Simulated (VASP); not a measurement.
# Si (P-43m) in VASP: single point with PBE

Aim: the single point of Si with PBE.

All numbers are computed with VASP 6.6.1; they aren't measurements. Logs are shortened: lines on timing, memory, paths and dates and some standing lists are left out, and cuts for length are marked.

### 1 The cell of the first run

It takes space group P-43m (No. 215, cubic). The conventional cell has a = 5.431 Å, b = 5.431 Å, c = 5.431 Å, α = 90.00°, β = 90.00°, γ = 90.00°. Within 3.1 Å of Si (site symmetry -42m) lie 4 Si at 2.35 Å. Si (site symmetry 3m) has 3 Si at 2.35 Å within 3.1 Å.

### 2 Single point, PBE, collinear spin

Contents of POSCAR:

```
Si
1.0
    5.4310000000      0.0000000000      0.0000000000
    0.0000000000      5.4310000000      0.0000000000
    0.0000000000      0.0000000000      5.4310000000
Si
7
Direct
    0.0000000000      0.5000000000      0.5000000000
    0.5000000000      0.0000000000      0.5000000000
    0.5000000000      0.5000000000      0.0000000000
    0.2500000000      0.2500000000      0.2500000000
    0.2500000000      0.7500000000      0.7500000000
    0.7500000000      0.2500000000      0.7500000000
    0.7500000000      0.7500000000      0.2500000000
```

Contents of INCAR.step1:

```
ALGO     = Normal         # electronic algorithm
EDIFF    = 1E-6           # SCF threshold, eV
ENCUT    = 400            # plane-wave cutoff, eV
GGA      = PE             # functional
GGA_COMPAT= F            
ISIF     = 2              # what is computed and relaxed
ISMEAR   = -1             # smearing method
ISPIN    = 2              # spin polarisation
LASPH    = T              # aspherical terms in the spheres
LCHARG   = T              # write CHGCAR
LORBIT   = 11             # projections on sites
LREAL    = F              # projectors in reciprocal space
LWAVE    = F              # write WAVECAR
MAGMOM   = 0 0 0 0.5 0.5 0.5 0.5 # initial moments
NBANDS   = 27             # bands
NEDOS    = 2001           # points of the DOS
NELM     = 200            # most SCF steps
PREC     = Accurate       # precision mode
SIGMA    = 0.01           # smearing width, eV
```

Contents of INCAR.step2:

```
ALGO     = Normal         # electronic algorithm
EDIFF    = 1E-6           # SCF threshold, eV
ENCUT    = 400            # plane-wave cutoff, eV
GGA      = PE             # functional
GGA_COMPAT= F            
ICHARG   = 11             # starting density
ISIF     = 2              # what is computed and relaxed
ISMEAR   = 0              # smearing method
ISPIN    = 2              # spin polarisation
LASPH    = T              # aspherical terms in the spheres
LCHARG   = F              # write CHGCAR
LORBIT   = 11             # projections on sites
LREAL    = F              # projectors in reciprocal space
LWAVE    = F              # write WAVECAR
MAGMOM   = 0 0 0 0.5 0.5 0.5 0.5 # initial moments
NEDOS    = 1001           # points of the DOS
NELM     = 200            # most SCF steps
PREC     = Accurate       # precision mode
SIGMA    = 0.01           # smearing width, eV
```

Contents of KPOINTS:

```
k-points
0
Gamma
  1 1 1
```

Potentials or basis: VASP PAW PBE potentials, release 64 (Si).

Started as:

```sh
cat potpaw_PBE.64/Si/POTCAR > POTCAR
cp INCAR.step1 INCAR
mpirun -np 1 vasp_std > vasp.out
cp INCAR.step2 INCAR
mpirun -np 1 vasp_std > vasp.out
```

OUTCAR:

```text
EDIFF = 1E-6
   ENCUT = 400
   GGA = PE
   ICHARG = 11
   ISIF = 2
   ISMEAR = 0
   ISPIN = 2
   LASPH = T
   LORBIT = 11
   LREAL = F
   NELM = 200
   PREC = Accurate

 ion  position               nearest neighbor table
   1  0.000  0.500  0.500-   4 2.35   5 2.35   6 2.35   7 2.35
   2  0.500  0.000  0.500-   4 2.35   5 2.35   6 2.35   7 2.35
   3  0.500  0.500  0.000-   4 2.35   5 2.35   6 2.35   7 2.35
   4  0.250  0.250  0.250-   1 2.35   2 2.35   3 2.35
   5  0.250  0.750  0.750-   1 2.35   2 2.35   3 2.35
   6  0.750  0.250  0.750-   1 2.35   2 2.35   3 2.35
   7  0.750  0.750  0.250-   1 2.35   2 2.35   3 2.35

  LATTYP: Found a simple cubic cell.
 ALAT       =     5.4310000000

  Lattice vectors:

 A1 = (   5.4310000000,   0.0000000000,   0.0000000000)
 A2 = (   0.0000000000,   5.4310000000,   0.0000000000)
 A3 = (   0.0000000000,   0.0000000000,   5.4310000000)

Analysis of symmetry for initial positions (statically):
=====================================================================
 Subroutine PRICEL returns:
 Original cell was already a primitive cell.

 Routine SETGRP: Setting up the symmetry group for a
 simple cubic supercell.

 Subroutine GETGRP returns: Found 24 space group operations
 (whereof 24 operations were pure point group operations)
 out of a pool of 48 trial point group operations.

The static configuration has the point symmetry T_d .

Analysis of symmetry for dynamics (positions and initial velocities):
=====================================================================
 Subroutine PRICEL returns:
 Original cell was already a primitive cell.

 Routine SETGRP: Setting up the symmetry group for a
 simple cubic supercell.

 Subroutine GETGRP returns: Found 24 space group operations
 (whereof 24 operations were pure point group operations)
 out of a pool of 48 trial point group operations.

The dynamic configuration has the point symmetry T_d .

Analysis of structural, dynamic, and magnetic symmetry:
=====================================================================
 Subroutine PRICEL returns:
 Original cell was already a primitive cell.
[... 122 lines left out ...]
   IVDW    =     0    specifies the selected vdW correction
   LEPSILON=     F    determine dielectric tensor
   LRPA    =     F    only Hartree local field effects (RPA)
 spin polarized calculation
 Gauss-broadening in eV      SIGMA  =   0.01
  energy-cutoff  :      400.00
  volume of cell :      160.19
 maximum number of plane-waves:      2945
 NGX is ok and might be reduce to    36

 number of electron      27.9999994 magnetization       2.0000000

 Free energy of the ion-electron system (eV)
  ---------------------------------------------------
  ext. energy  EPLUGINS =         0.00000000
  ---------------------------------------------------
  free energy    TOTEN  =       -29.28824409 eV

  energy without entropy =      -29.28053098  energy(sigma->0) =      -29.28438754

 E-fermi :   5.4716     XC(G=0):  -8.8787

 val. band max:        5.4685361355   @ k =   0.0000   0.0000   0.0000
 cond. band min:       5.8184801825   @ k =   0.0000   0.0000   0.0000
 fundamental gap:      0.3499440470
 Fermi energy:         5.4715817946

 spin component 1

 k-point     1 :       0.0000    0.0000    0.0000
  band No.  band energies     occupation
      1      -6.9502      1.00000
      2      -3.2328      1.00000
      3      -3.2328      1.00000
      4      -2.9317      1.00000
      5      -2.9317      1.00000
      6      -2.9317      1.00000
[... 11 lines left out ...]
     18       5.8192      0.00000
     19       6.0986      0.00000
 Fermi energy:         5.4715817946

 spin component 2

 k-point     1 :       0.0000    0.0000    0.0000
  band No.  band energies     occupation
      1      -6.6962      1.00000
      2      -2.9382      1.00000
      3      -2.9382      1.00000
      4      -2.7530      1.00000
      5      -2.7530      1.00000
      6      -2.7530      1.00000
[... 11 lines left out ...]
     18       6.1091      0.00000
     19       6.3877      0.00000

------------------------ aborting loop because EDIFF is reached ----------------------------------------

  FORCE on cell =-STRESS in cart. coord.  units (eV):
  Direction    XX          YY          ZZ          XY          YZ          ZX
  --------------------------------------------------------------------------------------
  -------------------------------------------------------------------------------------
  Total        1.4784269      1.4784269      1.4784269      0.0000000     -0.0000000      0.0000000
  in kB       14.7866922     14.7866922     14.7866922      0.0000000     -0.0000000      0.0000000
  external PRESSURE =      14.7866922 kB  Pullay stress =       0.0000000 kB

 VOLUME and BASIS-vectors are now :
 -----------------------------------------------------------------------------
  energy-cutoff  :      400.00
  volume of cell :      160.19
      direct lattice vectors                 reciprocal lattice vectors
     5.431000000  0.000000000  0.000000000     0.184128153  0.000000000  0.000000000
     0.000000000  5.431000000  0.000000000     0.000000000  0.184128153  0.000000000
     0.000000000  0.000000000  5.431000000     0.000000000  0.000000000  0.184128153

 POSITION                                       TOTAL-FORCE (eV/Angst)
 -----------------------------------------------------------------------------------
      0.00000      2.71550      2.71550        -0.000000      0.000000      0.000000
      2.71550      0.00000      2.71550         0.000000     -0.000000      0.000000
      2.71550      2.71550      0.00000        -0.000000      0.000000      0.000000
      1.35775      1.35775      1.35775         0.620877      0.620877      0.620877
      1.35775      4.07325      4.07325         0.620877     -0.620877     -0.620877
      4.07325      1.35775      4.07325        -0.620877      0.620877     -0.620877
      4.07325      4.07325      1.35775        -0.620877     -0.620877      0.620877
 -----------------------------------------------------------------------------------
    total drift:                               -0.000000      0.000000      0.000000

  FREE ENERGIE OF THE ION-ELECTRON SYSTEM (eV)
  ---------------------------------------------------
  free  energy   TOTEN  =       -29.2882440936 eV

  energy  without entropy=      -29.2805309776  energy(sigma->0) =      -29.28438754

 total charge

# of ion       s       p       d       tot
------------------------------------------
    1        0.695   0.989   0.000   1.684
    2        0.695   0.989   0.000   1.684
    3        0.695   0.989   0.000   1.684
    4        0.806   0.811   0.000   1.617
    5        0.806   0.811   0.000   1.617
    6        0.806   0.811   0.000   1.617
    7        0.806   0.811   0.000   1.617
--------------------------------------------------
tot          5.309   6.211   0.000  11.520

 magnetization (x)

# of ion       s       p       d       tot
------------------------------------------
    1        0.004   0.086   0.000   0.090
    2        0.004   0.086   0.000   0.090
    3        0.004   0.086   0.000   0.090
    4        0.047   0.007   0.000   0.055
    5        0.047   0.007   0.000   0.055
    6        0.047   0.007   0.000   0.055
    7        0.047   0.007   0.000   0.055
--------------------------------------------------
tot          0.200   0.287   0.000   0.487
```

Run time: 25 s. Hardware: 1 thread of Intel Xeon 8481C, shared host; peak memory 0.22 GiB.

Results:

```
Net moment                                            : 2.00 μB per cell
Site moments                                          : Si +0.09, +0.06 (each value once) μB
Valence electrons inside the program's atomic spheres : Si 1.68, 1.62 (each value once)
```

Caveat: the k points lie up to 1.16 Å⁻¹ apart, too coarse for converged energies, forces and pressures.
